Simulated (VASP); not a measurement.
# AgB2 (P6/mmm) in VASP: further runs

Runs on AgB2. Level: PBEsol. Tasks: single point, relaxation of cell and atoms.

Program: VASP 6.6.1. These are calculated values, not measurements. Logs are shortened: lines on timing, memory, paths and dates and some standing lists are left out, and cuts for length are marked.

## 1. The cell of the first run

Symmetry: P6/mmm, No. 191, hexagonal system. The conventional cell has a = 2.982 Å, b = 2.982 Å, c = 3.904 Å, α = 90.00°, β = 90.00°, γ = 120.00°. Within 3.4 Å of Ag (site symmetry 6/mmm) lie 12 B at 2.60 Å and 6 Ag at 2.98 Å. B (site symmetry -6m2) has 3 B at 1.72 Å within 2.3 Å.

## 2. Single point, PBEsol

The input, INCAR:

```
ALGO     = Normal         # electronic algorithm
EDIFF    = 1E-6           # SCF threshold, eV
ENCUT    = 520            # plane-wave cutoff, eV
GGA      = PS             # functional
ISIF     = 2              # what is computed and relaxed
ISMEAR   = -1             # smearing method
LASPH    = True           # aspherical terms in the spheres
LCHARG   = True           # write CHGCAR
LELF     = True           # ELF
LREAL    = False          # projectors in reciprocal space
LVHAR    = True         
LWAVE    = False          # write WAVECAR
NBANDS   = 16             # bands
NELM     = 80             # most SCF steps
PREC     = Accurate       # precision mode
SIGMA    = 0.05           # smearing width, eV
```

The input, KPOINTS:

```
k-points
0
Gamma
  10 10 8
```

The input, POSCAR:

```
AgB2
1.0
    2.9816812454      0.0000000000      0.0000000000
   -1.4908406227      2.5822117045      0.0000000000
    0.0000000000      0.0000000000      3.9044557612
Ag B
1 2
Direct
    0.0000000000      0.0000000000      0.0000000000
    0.6666666667      0.3333333333      0.5000000000
    0.3333333333      0.6666666667      0.5000000000
```

Potentials or basis: VASP PAW PBE potentials, release 64 (Ag, B).

Started as:

```sh
> cat potpaw_PBE.64/Ag/POTCAR potpaw_PBE.64/B/POTCAR > POTCAR
> mpirun -np 1 vasp_std > vasp.out
```

OUTCAR:

```text
EDIFF = 1E-6
   ENCUT = 520
   GGA = PS
   ISIF = 2
   ISMEAR = -1
   LASPH = True
   LREAL = False
   NELM = 80
   PREC = Accurate

 ion  position               nearest neighbor table
   1  0.000  0.000  0.000-   2 2.60   3 2.60   2 2.60   3 2.60   3 2.60   3 2.60   2 2.60   2 2.60
                             2 2.60   2 2.60   3 2.60   3 2.60
   2  0.667  0.333  0.500-   3 1.72   3 1.72   3 1.72   1 2.60   1 2.60   1 2.60   1 2.60   1 2.60
                             1 2.60
   3  0.333  0.667  0.500-   2 1.72   2 1.72   2 1.72   1 2.60   1 2.60   1 2.60   1 2.60   1 2.60
                             1 2.60

  LATTYP: Found a hexagonal cell.
 ALAT       =     2.9816812454
 C/A-ratio  =     1.3094812758

  Lattice vectors:

 A1 = (   2.9816812454,   0.0000000000,   0.0000000000)
 A2 = (  -1.4908406227,   2.5822117045,   0.0000000000)
 A3 = (   0.0000000000,   0.0000000000,   3.9044557612)

Analysis of symmetry for initial positions (statically):
=====================================================================
 Subroutine PRICEL returns:
 Original cell was already a primitive cell.

 Routine SETGRP: Setting up the symmetry group for a
 hexagonal supercell.

 Subroutine GETGRP returns: Found 24 space group operations
 (whereof 24 operations were pure point group operations)
 out of a pool of 24 trial point group operations.

The static configuration has the point symmetry D_6h.

Analysis of symmetry for dynamics (positions and initial velocities):
=====================================================================
 Subroutine PRICEL returns:
 Original cell was already a primitive cell.

 Routine SETGRP: Setting up the symmetry group for a
 hexagonal supercell.

 Subroutine GETGRP returns: Found 24 space group operations
 (whereof 24 operations were pure point group operations)
 out of a pool of 24 trial point group operations.

The dynamic configuration has the point symmetry D_6h.

 Subroutine INISYM returns: Found 24 space group operations
 (whereof 24 operations are pure point group operations),
 and found     1 'primitive' translations

----------------------------------------------------------------------------------------

                                     Primitive cell

  volume of cell :      30.0617

  direct lattice vectors                    reciprocal lattice vectors
     2.981681245  0.000000000  0.000000000     0.335381256  0.193632458  0.000000000
    -1.490840623  2.582211705  0.000000000     0.000000000  0.387264916  0.000000000
     0.000000000  0.000000000  3.904455761     0.000000000  0.000000000  0.256117641

  length of vectors
     2.981681245  2.981681245  3.904455761     0.387264916  0.387264916  0.256117641

  position of ions in fractional coordinates (direct lattice)
     0.000000000  0.000000000  0.000000000
     0.666666667  0.333333333  0.500000000
     0.333333333  0.666666667  0.500000000

  ion indices of the primitive-cell ions
   primitive index   ion index
                 1           1
                 2           2
                 3           3

----------------------------------------------------------------------------------------

 KPOINTS: k-points

Automatic generation of k-mesh.
 Grid dimensions read from file:
 generate k-points for:   10   10    8

 Generating k-lattice:

  Cartesian coordinates                     Fractional coordinates (reciprocal lattice)
     0.033538126  0.019363246  0.000000000     0.100000000  0.000000000  0.000000000
     0.000000000  0.038726492  0.000000000     0.000000000  0.100000000  0.000000000
     0.000000000  0.000000000  0.032014705     0.000000000  0.000000000  0.125000000

  Length of vectors
     0.038726492  0.038726492  0.032014705

  Shift w.r.t. Gamma in fractional coordinates (k-lattice)
     0.000000000  0.000000000  0.000000000

 Subroutine IBZKPT returns following result:
 ===========================================

 Found     70 irreducible k-points:

 Following reciprocal coordinates:
            Coordinates               Weight
  0.000000  0.000000  0.000000      1.000000
  0.100000 -0.000000  0.000000      6.000000
  0.200000 -0.000000  0.000000      6.000000
  0.300000 -0.000000  0.000000      6.000000
  0.400000  0.000000  0.000000      6.000000
  0.500000  0.000000  0.000000      3.000000
[... 16 lines left out ...]
  0.300000  0.100000  0.125000     24.000000
  0.400000  0.100000  0.125000     24.000000
 [... further k-points ...]
   k-points           NKPTS =     70   k-points in BZ     NKDIM =     70   number of bands    NBANDS=     16
   number of dos      NEDOS =    301   number of ions     NIONS =      3
   total plane-waves  NPLWV =  17280
   dimension x,y,z NGX =    24 NGY =   24 NGZ =   30
   dimension x,y,z NGXF=    48 NGYF=   48 NGZF=   60
   ions per type =               1   2
   NGX,Y,Z   is equivalent  to a cutoff of  13.38, 13.38, 12.77 a.u.
   NGXF,Y,Z  is equivalent  to a cutoff of  26.76, 26.76, 25.55 a.u.
 SYSTEM =  unknown system
   PREC   = accura    normal or accurate (medium, high low for compatibility)
   ISTART =      0    job   : 0-new  1-cont  2-samecut
   ICHARG =      2    charge: 1-file 2-atom 10-const
   ISPIN  =      1    spin polarized calculation?
   LNONCOLLINEAR =      F non collinear calculations
   LSORBIT =      F    spin-orbit coupling
   LASPH  =      T    aspherical Exc in radial PAW
   ENCUT  =  520.0 eV  38.22 Ry    6.18 a.u.   5.54  5.54  7.26*2*pi/ulx,y,z
   NELM   =     80;   NELMIN=  2; NELMDL= -5     # of ELM steps
   EDIFF  = 0.1E-05   stopping-criterion for ELM
   LREAL  =      F    real-space projection
   EDIFFG = 0.1E-04   stopping-criterion for IOM
   NSW    =      0    number of steps for IOM
   IBRION =     -1    ionic relax: 0-MD 1-quasi-New 2-CG
   NFREE  =      0    steps in history (QN), initial steepest desc. (CG)
   ISIF   =      2    stress and relaxation
   ISYM   =      2    0-nonsym 1-usesym 2-fastsym
   POTIM  = 0.5000    time-step for ionic-motion
   TEBEG  =    0.0;   TEEND  =   0.0 temperature during run
   PSTRESS=    0.0 pullay stress
   NELECT =      17.0000    total number of electrons
   NUPDOWN=      -1.0000    fix difference up-down
   EMIN   =  10.00;   EMAX   =-10.00  energy-range for DOS
   EFERMI =   0.00;   METHOD = LEGACY
   ISMEAR =    -1;   SIGMA  =   0.05  broadening in eV -4-tet -1-fermi 0-gaus
   EFERMI_NEDOS =   21; number of points for ismear=-14 and -15
   IALGO  =     38    algorithm
   IMIX   =      4    mixing-type and parameters
     AMIX     =   0.40;   BMIX     =  1.00
     AMIX_MAG =   1.60;   BMIX_MAG =  1.00
  volume/ion in A,a.u.               =      10.02        67.62
  Fermi-wavevector in a.u.,A,eV,Ry     =   1.353796  2.558304 24.936269  1.832764
  Thomas-Fermi vector in A             =   2.481022
   LORBIT       =      0    0 simple, 1 ext, 2 COOP (PROOUT), +10 PAW based schemes
   GGA     = PS    functional components
   LHFCALC =     F    Hartree Fock is set to
   AEXX    =    0.0000 exact exchange contribution
   IVDW    =     0    specifies the selected vdW correction
   LEPSILON=     F    determine dielectric tensor
   LRPA    =     F    only Hartree local field effects (RPA)
 non-spin polarized calculation
  energy-cutoff  :      520.00
  volume of cell :       30.06
 maximum number of plane-waves:       855
 NGX is ok and might be reduce to    24

 number of electron      17.0000004 magnetization

 Free energy of the ion-electron system (eV)
  ---------------------------------------------------
  ext. energy  EPLUGINS =         0.00000000
  ---------------------------------------------------
  free energy    TOTEN  =       -15.81712433 eV

  energy without entropy =      -15.80920075  energy(sigma->0) =      -15.81316254

 E-fermi :   7.7706     XC(G=0): -12.4796

 val. band max:        7.7697369342   @ k =   0.2000  -0.0000   0.1250
 cond. band min:       7.8042714546   @ k =   0.1000   0.1000   0.1250
 fundamental gap:      0.0345345204
 Fermi energy:         7.7706405950

 k-point     1 :       0.0000    0.0000    0.0000
  band No.  band energies     occupation
      1      -4.8164      2.00000
      2       1.7729      2.00000
      3       2.7249      2.00000
      4       2.7249      2.00000
      5       3.7642      2.00000
      6       3.7642      2.00000
[... 8 lines left out ...]
     15      24.5941      0.00000
     16      26.4334      0.00000

 k-point     2 :       0.1000   -0.0000    0.0000
  band No.  band energies     occupation
      1      -4.6279      2.00000
      2       1.9051      2.00000
      3       2.6124      2.00000
      4       2.8481      2.00000
      5       2.9471      2.00000
      6       3.7346      2.00000
[... 8 lines left out ...]
     15      25.1932      0.00000
     16      25.8643      0.00000

 k-point     3 :       0.2000   -0.0000    0.0000
  band No.  band energies     occupation
      1      -4.0719      2.00000
      2       2.1033      2.00000
      3       2.3143      2.00000
      4       2.4196      2.00000
      5       3.1905      2.00000
      6       3.6579      2.00000
[... 8 lines left out ...]
     15      24.0152      0.00000
     16      24.6682      0.00000

 k-point     4 :       0.3000   -0.0000    0.0000
  band No.  band energies     occupation
      1      -3.1757      2.00000
      2       1.7303      2.00000
      3       1.8795      2.00000
      4       2.4328      2.00000
      5       3.5648      2.00000
      6       3.6703      2.00000
[... 8 lines left out ...]
     15      22.2344      0.00000
     16      24.0143      0.00000
[... 324 lines left out ...]
 k-point    22 :       0.2000    0.1000    0.1250
  band No.  band energies     occupation
      1      -3.4375      2.00000
      2       1.8211      2.00000
      3       2.1533      2.00000
      4       2.4514      2.00000
      5       3.4064      2.00000
      6       3.5526      2.00000
[... 8 lines left out ...]
     15      20.9158      0.00000
     16      24.2293      0.00000

 k-point    23 :       0.3000    0.1000    0.1250
  band No.  band energies     occupation
      1      -2.4205      2.00000
      2       1.2421      2.00000
      3       1.9631      2.00000
      4       2.3818      2.00000
      5       3.2275      2.00000
      6       3.9338      2.00000
[... 8 lines left out ...]
     15      21.2427      0.00000
     16      23.1126      0.00000

 k-point    24 :       0.4000    0.1000    0.1250
  band No.  band energies     occupation
      1      -1.1647      2.00000
      2       0.1763      2.00000
      3       1.9114      2.00000
      4       2.0465      2.00000
      5       3.0961      2.00000
      6       4.2425      2.00000
[... 8 lines left out ...]
     15      21.9068      0.00000
     16      23.8460      0.00000

 [... further k-points ...]

------------------------ aborting loop because EDIFF is reached ----------------------------------------

  FORCE on cell =-STRESS in cart. coord.  units (eV):
  Direction    XX          YY          ZZ          XY          YZ          ZX
  --------------------------------------------------------------------------------------
  -------------------------------------------------------------------------------------
  Total        0.9541758      0.9541758      0.9180262     -0.0000000      0.0000000      0.0000000
  in kB       50.8540321     50.8540321     48.9273959     -0.0000000      0.0000000      0.0000000
  external PRESSURE =      50.2118200 kB  Pullay stress =       0.0000000 kB

 VOLUME and BASIS-vectors are now :
 -----------------------------------------------------------------------------
  energy-cutoff  :      520.00
  volume of cell :       30.06
      direct lattice vectors                 reciprocal lattice vectors
     2.981681245  0.000000000  0.000000000     0.335381256  0.193632458  0.000000000
    -1.490840623  2.582211705  0.000000000     0.000000000  0.387264916  0.000000000
     0.000000000  0.000000000  3.904455761     0.000000000  0.000000000  0.256117641

 POSITION                                       TOTAL-FORCE (eV/Angst)
 -----------------------------------------------------------------------------------
      0.00000      0.00000      0.00000         0.000000      0.000000      0.000000
      1.49084      0.86074      1.95223        -0.000000      0.000000     -0.000000
     -0.00000      1.72147      1.95223         0.000000      0.000000      0.000000
 -----------------------------------------------------------------------------------
    total drift:                               -0.000000      0.000000      0.000000

  FREE ENERGIE OF THE ION-ELECTRON SYSTEM (eV)
  ---------------------------------------------------
  free  energy   TOTEN  =       -15.8171243325 eV

  energy  without entropy=      -15.8092007496  energy(sigma->0) =      -15.81316254
```

Wall time 21 s (1 thread of Intel Xeon 8481C, shared host); peak memory 0.17 GiB.

Results:

```
Free energy            : -15.8171 eV
Pressure               : 5.0 GPa
Band gap on the k mesh : zero (an odd number of electrons rules out a gap without spin polarisation)
```

Caveat: the cell stands under pressure; the PAW data sets were made with another functional, which shifts forces and pressure a little; an odd number of electrons without spin polarisation forces a metal; a magnetic or distorted state may lie lower.

## 3. Single point, PBEsol

This run uses another cell than the first one, of 10.20 Å³/atom.

The input, INCAR:

```
  ALGO = Normal
  EDIFF = 1E-6
  ENCUT = 520
  GGA = PS
  ISIF = 2
  ISMEAR = -1
  LASPH = True
  LCHARG = False
  LREAL = False
  LWAVE = False
  NBANDS = 16
  NELM = 60
  PREC = Accurate
  SIGMA = 0.05
```

KPOINTS is that of step 2.

The input, POSCAR:

```
AgB2
1.0
    2.9939732677      0.0000000000      0.0000000000
   -1.4969866338      2.5928569081      0.0000000000
    0.0000000000      0.0000000000      3.9410269823
Ag B
1 2
Direct
    0.0000000000      0.0000000000      0.0000000000
    0.6666666667      0.3333333333      0.5000000000
    0.3333333333      0.6666666667      0.5000000000
```

Potentials or basis: VASP PAW PBE potentials, release 64 (Ag, B).

Started as:

```sh
> cat potpaw_PBE.64/Ag/POTCAR potpaw_PBE.64/B/POTCAR > POTCAR
> mpirun -np 1 vasp_std > vasp.out
```

Wall time 20 s (1 thread of Intel Xeon 8481C, shared host); peak memory 0.17 GiB.

The run converged. Its results:

```yaml
Free_energy: -15.8289 eV
Pressure: 2.0 GPa
Band_gap_on_the_k_mesh: zero (an odd number of electrons rules out a gap without spin polarisation)
```

Stress tensor (GPa, compression positive):
```
2.04 0.00 0.00
0.00 2.04 0.00
0.00 0.00 1.90
```

Levels at points of the mesh, in eV from the Fermi level:
```
           k point  band 5  band 6  band 7  band 8  band 9  band 10  band 11  band 12
(0.00, 0.00, 0.00)   -3.95   -3.95   -3.91    1.31    1.31     1.73     7.44     7.44
(0.50, 0.00, 0.00)   -4.25   -3.35   -2.62   -1.83    2.47     3.15     4.09     6.16
(0.00, 0.00, 0.50)   -4.82   -4.13   -4.13    0.93    0.93     8.17     8.84     8.84
(0.50, 0.00, 0.50)   -4.07   -3.35   -2.88   -2.45   -0.24     1.33     6.41     9.60
```

Caveat: the PAW data sets were made with another functional, which shifts forces and pressure a little; an odd number of electrons without spin polarisation forces a metal; a magnetic or distorted state may lie lower.

(Continued in part 2 of 2.)

The gap in the log of VASP goes by the Fermi energy; the results here count the filled bands.